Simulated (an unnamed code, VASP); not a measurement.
# One calculation of CsBaPt3, two programs

```
Cs Ba Pt
1.0
     5.98632    0.00000    0.00000
    -2.99316    5.18430    0.00000
     0.00000    0.00000   10.59210
Cs Ba Pt
2 2 6
Cartesian
  0.0000 3.4562 7.9441
  2.9932 1.7281 2.6480
  0.0000 0.0000 5.2960
  0.0000 0.0000 0.0000
  0.0000 1.8194 2.6480
  4.4106 0.9097 7.9441
  2.9932 3.3649 7.9441
  -1.4175 4.2746 2.6480
  1.4175 4.2746 2.6480
  1.5757 0.9097 7.9441
```

Alike in both runs: functional PBE; k mesh 6 × 6 × 4; occupations gaussian, width 0.1 eV; no spin polarisation.

The unnamed code relaxed the structure, and its values are those at the end. VASP's run is a single point on that final structure, the one shown.

|  | VASP | unnamed code |
| --- | --- | --- |
| version | VASP 6.6.1 | unnamed code |
| potentials or method | VASP PAW PBE potentials, release 64 (Cs_sv, Ba_sv, Pt) | scalar-relativistic, plane waves, PAW |
| plane-wave cutoff (eV) | 520 | 420 |
| valence electrons in the cell | 98 | 146 |

VASP gave:

```
gap on the k mesh at the Fermi level (eV) : none
pressure (GPa)                            : 0.7
rms of the force components (eV/Å)        : 0.036
```

Problem. Estimate the unnamed code's values.

Solution. gap on the k mesh at the Fermi level (eV): none; pressure (GPa): 0.0; rms of the force components (eV/Å): 0.000.

A gap of «none» marks a metal or a gap that the smearing closes. VASP's potentials hold 98 valence electrons a cell and the unnamed code's 146, so a difference there can come from the potentials and not from the codes.

Neither program's run includes spin-orbit coupling.

How long it took:

- unnamed code: 276 s of wall time on 1 thread of an Arm Neoverse V1, started by `dft run input.yaml --threads 1 --pin off --max-ram 2560MiB --backend cpu --events-out ev --progress --plain --runs-dir out`.

Each time is that of a single run on a host shared with other jobs, which can slow it. The unnamed code's time covers its whole relaxation, of 7 steps. The unnamed code was a development build. These times show the scale of the cost.
